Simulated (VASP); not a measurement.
# TePtS3 (Pm-3m) in VASP: further runs

TePtS3 is run at these levels: PBE; tasks: relaxation of cell and atoms, single point.

Program: VASP 6.6.1. These are calculated values, not measurements. Logs are shortened: lines on timing, memory, paths and dates and some standing lists are left out, and cuts for length are marked.

## (1) The cell of the first run

It takes space group Pm-3m (No. 221, cubic). Conventional cell: a = 4.887 Å, b = 4.887 Å, c = 4.887 Å, α = 90.00°, β = 90.00°, γ = 90.00°. Te (site symmetry m-3m) has 12 S at 3.46 Å and 8 Pt at 4.23 Å within 4.5 Å. Within 3.2 Å of Pt (site symmetry m-3m) lie 6 S at 2.44 Å. Within 3.2 Å of S (site symmetry 4/mmm) lie 2 Pt at 2.44 Å.

The cell was generated, and may not be a known phase.

## (2) Relaxation of cell and atoms, PBE

INCAR reads:

```
PREC     = Accurate       # precision mode
ENCUT    = 600            # plane-wave cutoff, eV
EDIFF    = 1E-6           # SCF threshold, eV
ISMEAR   = 0              # smearing method
SIGMA    = 0.1            # smearing width, eV
LREAL    = False          # projectors in reciprocal space
LASPH    = True           # aspherical terms in the spheres
NELM     = 80             # most SCF steps
ALGO     = Normal         # electronic algorithm
ISIF     = 3              # what is computed and relaxed
LWAVE    = False          # write WAVECAR
LCHARG   = False          # write CHGCAR
GGA      = PE             # functional
IBRION   = 2              # ionic algorithm
NSW      = 90             # ionic steps
EDIFFG   = -0.04          # ionic threshold
```

KPOINTS reads:

```
Automatic mesh
0
Gamma
  4 4 4
```

POSCAR reads:

```
TePtS3
1.0
    4.8868412100      0.0000000000      0.0000000000
    0.0000000000      4.8868412100      0.0000000000
    0.0000000000      0.0000000000      4.8868412100
Te Pt S
1 1 3
Direct
    0.0000000000      0.0000000000      0.0000000000
    0.5000000000      0.5000000000      0.5000000000
    0.5000000000      0.0000000000      0.5000000000
    0.0000000000      0.5000000000      0.5000000000
    0.5000000000      0.5000000000      0.0000000000
```

Potentials or basis: VASP PAW PBE potentials, release 64 (Te, Pt, S).

Launch:

```sh
> cat potpaw_PBE.64/Te/POTCAR potpaw_PBE.64/Pt/POTCAR potpaw_PBE.64/S/POTCAR > POTCAR
> mpirun -np 1 vasp_std > vasp.out
```

OUTCAR:

```text
PREC = Accurate
   ENCUT = 600
   EDIFF = 1E-6
   ISMEAR = 0
   LREAL = False
   LASPH = True
   NELM = 80
   ISIF = 3
   GGA = PE
   IBRION = 2
   NSW = 90
   EDIFFG = -0.04

 ion  position               nearest neighbor table
   1  0.000  0.000  0.000-
   2  0.500  0.500  0.500-   3 2.44   4 2.44   5 2.44   5 2.44   3 2.44   4 2.44
   3  0.500  0.000  0.500-   2 2.44   2 2.44
   4  0.000  0.500  0.500-   2 2.44   2 2.44
   5  0.500  0.500  0.000-   2 2.44   2 2.44

  LATTYP: Found a simple cubic cell.
 ALAT       =     4.8868412100

  Lattice vectors:

 A1 = (   4.8868412100,   0.0000000000,   0.0000000000)
 A2 = (   0.0000000000,   4.8868412100,   0.0000000000)
 A3 = (   0.0000000000,   0.0000000000,   4.8868412100)

Analysis of symmetry for initial positions (statically):
=====================================================================
 Subroutine PRICEL returns:
 Original cell was already a primitive cell.

 Routine SETGRP: Setting up the symmetry group for a
 simple cubic supercell.

 Subroutine GETGRP returns: Found 48 space group operations
 (whereof 48 operations were pure point group operations)
 out of a pool of 48 trial point group operations.

The static configuration has the point symmetry O_h .

Analysis of symmetry for dynamics (positions and initial velocities):
=====================================================================
 Subroutine PRICEL returns:
 Original cell was already a primitive cell.

 Routine SETGRP: Setting up the symmetry group for a
 simple cubic supercell.

 Subroutine GETGRP returns: Found 48 space group operations
 (whereof 48 operations were pure point group operations)
 out of a pool of 48 trial point group operations.

The dynamic configuration has the point symmetry O_h .

 Subroutine INISYM returns: Found 48 space group operations
 (whereof 48 operations are pure point group operations),
 and found     1 'primitive' translations

----------------------------------------------------------------------------------------

                                     Primitive cell

  volume of cell :     116.7037

  direct lattice vectors                    reciprocal lattice vectors
     4.886841210  0.000000000  0.000000000     0.204631163  0.000000000  0.000000000
     0.000000000  4.886841210  0.000000000     0.000000000  0.204631163  0.000000000
     0.000000000  0.000000000  4.886841210     0.000000000  0.000000000  0.204631163

  length of vectors
     4.886841210  4.886841210  4.886841210     0.204631163  0.204631163  0.204631163

  position of ions in fractional coordinates (direct lattice)
     0.000000000  0.000000000  0.000000000
     0.500000000  0.500000000  0.500000000
     0.500000000  0.000000000  0.500000000
     0.000000000  0.500000000  0.500000000
     0.500000000  0.500000000  0.000000000

  ion indices of the primitive-cell ions
   primitive index   ion index
                 1           1
                 2           2
                 3           3
                 4           4
                 5           5

----------------------------------------------------------------------------------------

 KPOINTS: Automatic mesh

Automatic generation of k-mesh.
 Grid dimensions read from file:
 generate k-points for:    4    4    4

 Generating k-lattice:

  Cartesian coordinates                     Fractional coordinates (reciprocal lattice)
     0.051157791  0.000000000  0.000000000     0.250000000  0.000000000  0.000000000
     0.000000000  0.051157791  0.000000000     0.000000000  0.250000000  0.000000000
     0.000000000  0.000000000  0.051157791     0.000000000  0.000000000  0.250000000

  Length of vectors
     0.051157791  0.051157791  0.051157791

  Shift w.r.t. Gamma in fractional coordinates (k-lattice)
     0.000000000  0.000000000  0.000000000

 Subroutine IBZKPT returns following result:
 ===========================================

 Found     10 irreducible k-points:

 Following reciprocal coordinates:
            Coordinates               Weight
  0.000000  0.000000  0.000000      1.000000
  0.250000  0.000000  0.000000      6.000000
  0.500000  0.000000  0.000000      3.000000
  0.250000  0.250000  0.000000     12.000000
  0.500000  0.250000  0.000000     12.000000
  0.500000  0.500000  0.000000      3.000000
  0.250000  0.250000  0.250000      8.000000
  0.500000  0.250000  0.250000     12.000000
  0.500000  0.500000  0.250000      6.000000
  0.500000  0.500000  0.500000      1.000000
   k-points           NKPTS =     10   k-points in BZ     NKDIM =     10   number of bands    NBANDS=     21
   number of dos      NEDOS =    301   number of ions     NIONS =      5
   total plane-waves  NPLWV =  64000
   dimension x,y,z NGX =    40 NGY =   40 NGZ =   40
   dimension x,y,z NGXF=    80 NGYF=   80 NGZF=   80
   ions per type =               1   1   3
   NGX,Y,Z   is equivalent  to a cutoff of  13.61, 13.61, 13.61 a.u.
   NGXF,Y,Z  is equivalent  to a cutoff of  27.22, 27.22, 27.22 a.u.
 SYSTEM =  unknown system
   PREC   = accura    normal or accurate (medium, high low for compatibility)
   ISTART =      0    job   : 0-new  1-cont  2-samecut
   ICHARG =      2    charge: 1-file 2-atom 10-const
   ISPIN  =      1    spin polarized calculation?
   LNONCOLLINEAR =      F non collinear calculations
   LSORBIT =      F    spin-orbit coupling
   LASPH  =      T    aspherical Exc in radial PAW
   ENCUT  =  600.0 eV  44.10 Ry    6.64 a.u.   9.76  9.76  9.76*2*pi/ulx,y,z
   NELM   =     80;   NELMIN=  2; NELMDL= -5     # of ELM steps
   EDIFF  = 0.1E-05   stopping-criterion for ELM
   LREAL  =      F    real-space projection
   EDIFFG = -.4E-01   stopping-criterion for IOM
   NSW    =     90    number of steps for IOM
   IBRION =      2    ionic relax: 0-MD 1-quasi-New 2-CG
   NFREE  =      1    steps in history (QN), initial steepest desc. (CG)
   ISIF   =      3    stress and relaxation
   ISYM   =      2    0-nonsym 1-usesym 2-fastsym
   POTIM  = 0.5000    time-step for ionic-motion
   TEBEG  =    0.0;   TEEND  =   0.0 temperature during run
   PSTRESS=    0.0 pullay stress
   NELECT =      34.0000    total number of electrons
   NUPDOWN=      -1.0000    fix difference up-down
   EMIN   =  10.00;   EMAX   =-10.00  energy-range for DOS
   EFERMI =   0.00;   METHOD = LEGACY
   ISMEAR =     0;   SIGMA  =   0.10  broadening in eV -4-tet -1-fermi 0-gaus
   EFERMI_NEDOS =   21; number of points for ismear=-14 and -15
   IALGO  =     38    algorithm
   IMIX   =      4    mixing-type and parameters
     AMIX     =   0.40;   BMIX     =  1.00
     AMIX_MAG =   1.60;   BMIX_MAG =  1.00
  volume/ion in A,a.u.               =      23.34       157.51
  Fermi-wavevector in a.u.,A,eV,Ry     =   1.085274  2.050871 16.025222  1.177821
  Thomas-Fermi vector in A             =   2.221384
   LORBIT       =      0    0 simple, 1 ext, 2 COOP (PROOUT), +10 PAW based schemes
   GGA     = PE    functional components
   LHFCALC =     F    Hartree Fock is set to
   AEXX    =    0.0000 exact exchange contribution
   IVDW    =     0    specifies the selected vdW correction
   LEPSILON=     F    determine dielectric tensor
   LRPA    =     F    only Hartree local field effects (RPA)
 conjugate gradient relaxation of ions
 non-spin polarized calculation
 Gauss-broadening in eV      SIGMA  =   0.10
  energy-cutoff  :      600.00
  volume of cell :      116.70
 maximum number of plane-waves:      3948
 NGX is ok and might be reduce to    40

--------------------------------------- Ionic step        1  -------------------------------------------

 number of electron      34.0000003 magnetization

 Free energy of the ion-electron system (eV)
  ---------------------------------------------------
  ext. energy  EPLUGINS =         0.00000000
  ---------------------------------------------------
  free energy    TOTEN  =       -19.32935076 eV

  energy without entropy =      -19.30213655  energy(sigma->0) =      -19.31574366

 E-fermi :   4.7507     XC(G=0):  -9.8525

 val. band max:        4.6903336365   @ k =   0.2500   0.2500   0.0000
 cond. band min:       4.7652108536   @ k =   0.5000   0.2500   0.0000
 fundamental gap:      0.0748772170
 Fermi energy:         4.7507163035

 k-point     1 :       0.0000    0.0000    0.0000
  band No.  band energies     occupation
      1      -8.8915      2.00000
      2      -7.2303      2.00000
      3      -7.2303      2.00000
      4      -5.3371      2.00000
      5       0.4492      2.00000
      6       0.4492      2.00000
[... 13 lines left out ...]
     20       6.0140      0.00000
     21       6.0140      0.00000

 k-point     2 :       0.2500    0.0000    0.0000
  band No.  band energies     occupation
      1      -8.6473      2.00000
      2      -7.3000      2.00000
      3      -7.2192      2.00000
      4      -5.4484      2.00000
      5      -0.4394      2.00000
      6       0.5309      2.00000
[... 266 lines left out ...]
 POSITION                                       TOTAL-FORCE (eV/Angst)
 -----------------------------------------------------------------------------------
      0.00000      0.00000      0.00000         0.000000     -0.000000      0.000000
      2.30806      2.30806      2.30806        -0.000000      0.000000      0.000000
      2.30806      0.00000      2.30806         0.000000     -0.000000      0.000000
      0.00000      2.30806      2.30806        -0.000000     -0.000000      0.000000
      2.30806      2.30806     -0.00000         0.000000     -0.000000      0.000000
 -----------------------------------------------------------------------------------
    total drift:                                0.000000     -0.000000     -0.000000

  FREE ENERGIE OF THE ION-ELECTRON SYSTEM (eV)
  ---------------------------------------------------
  free  energy   TOTEN  =       -19.5790371200 eV

  energy  without entropy=      -19.5514152719  energy(sigma->0) =      -19.56522620

--------------------------------------- Ionic step        3  -------------------------------------------

 number of electron      33.9999998 magnetization

 Free energy of the ion-electron system (eV)
  ---------------------------------------------------
  ext. energy  EPLUGINS =         0.00000000
  ---------------------------------------------------
  free energy    TOTEN  =       -19.68082358 eV

  energy without entropy =      -19.65422693  energy(sigma->0) =      -19.66752525

 E-fermi :   6.1988     XC(G=0): -10.3912

 val. band max:        6.1920831036   @ k =   0.5000   0.2500   0.0000
 cond. band min:       6.2354463694   @ k =   0.5000   0.5000   0.0000
 fundamental gap:      0.0433632658
 Fermi energy:         6.1987680592

 k-point     1 :       0.0000    0.0000    0.0000
  band No.  band energies     occupation
      1      -8.2866      2.00000
      2      -6.2648      2.00000
      3      -6.2648      2.00000
      4      -3.9437      2.00000
      5       1.2162      2.00000
      6       1.2162      2.00000
[... 13 lines left out ...]
     20       7.7379      0.00000
     21       7.7379      0.00000

 k-point     2 :       0.2500    0.0000    0.0000
  band No.  band energies     occupation
      1      -7.9942      2.00000
      2      -6.3344      2.00000
      3      -6.2491      2.00000
      4      -4.1069      2.00000
      5       0.3113      2.00000
      6       1.2708      2.00000
[... 218 lines left out ...]
 VOLUME and BASIS-vectors are now :
 -----------------------------------------------------------------------------
  energy-cutoff  :      600.00
  volume of cell :      104.09
      direct lattice vectors                 reciprocal lattice vectors
     4.704040112  0.000000000 -0.000000000     0.212583221 -0.000000000 -0.000000000
     0.000000000  4.704040112 -0.000000000    -0.000000000  0.212583221 -0.000000000
     0.000000000  0.000000000  4.704040112     0.000000000  0.000000000  0.212583221

 POSITION                                       TOTAL-FORCE (eV/Angst)
 -----------------------------------------------------------------------------------
      0.00000      0.00000      0.00000         0.000000     -0.000000      0.000000
      2.35202      2.35202      2.35202        -0.000000     -0.000000      0.000000
      2.35202      0.00000      2.35202         0.000000      0.000000      0.000000
      0.00000      2.35202      2.35202        -0.000000      0.000000      0.000000
      2.35202      2.35202     -0.00000         0.000000      0.000000      0.000000
 -----------------------------------------------------------------------------------
    total drift:                                0.000000     -0.000000     -0.000000

  FREE ENERGIE OF THE ION-ELECTRON SYSTEM (eV)
  ---------------------------------------------------
  free  energy   TOTEN  =       -19.6808235788 eV

  energy  without entropy=      -19.6542269270  energy(sigma->0) =      -19.66752525

 reached required accuracy - stopping structural energy minimisation
```

It took 58 s on 1 thread of Intel Xeon Platinum 8488C (Sapphire Rapids), shared host; peak memory 0.27 GiB.

What came out:

- Free energy: -19.6808 eV
- Relaxed volume: 20.82 Å³/atom
- Relaxed cell: a = 4.704 Å, b = 4.704 Å, c = 4.704 Å, α = 90.00°, β = 90.00°, γ = 90.00°
- Space group after relaxing (to 0.1 Å): Pm-3m (No. 221)
- Energy gained by relaxing: 70.3 meV/atom
- Ionic steps: 3
- Pressure after relaxing: 0.0 GPa
- Band gap on the k mesh: zero (bands 17 and 18 overlap by 3.63 eV)

Step by step:
| step | energy change (eV) | largest force (eV/Å) | pressure (GPa) | volume (Å³) |
| --- | --- | --- | --- | --- |
| 1 | 0.0000 | 0.0000 | -7.88 | 116.70 |
| 2 | -0.2497 | 0.0000 | 6.02 | 98.36 |
| 3 | -0.3515 | 0.0000 | -0.01 | 104.09 |

Final structure:
```
Te Pt S
1.0
     4.70404    0.00000    0.00000
     0.00000    4.70404    0.00000
     0.00000    0.00000    4.70404
Te Pt S
1 1 3
Direct
  0.00000 0.00000 0.00000
  0.50000 0.50000 0.50000
  0.50000 0.00000 0.50000
  0.00000 0.50000 0.50000
  0.50000 0.50000 0.00000
```

Levels at points of the mesh, in eV from the Fermi level:
```csv
k point,band 15,band 16,band 17,band 18,band 19,band 20
"(0.00, 0.00, 0.00)",-1.68,-1.38,-1.38,-1.38,1.54,1.54
"(0.50, 0.00, 0.00)",-1.51,-1.51,-1.02,-1.02,0.37,0.96
"(0.50, 0.50, 0.00)",-0.49,-0.33,-0.33,0.04,1.06,1.06
"(0.50, 0.50, 0.50)",0.08,0.08,2.25,2.25,2.25,4.90
```

Caveat: spin-orbit coupling is left out, which moves the levels of the heavy elements.

(Part 1 of 3 ends here.)

The gap in the log of VASP goes by the Fermi energy; the results here count the filled bands.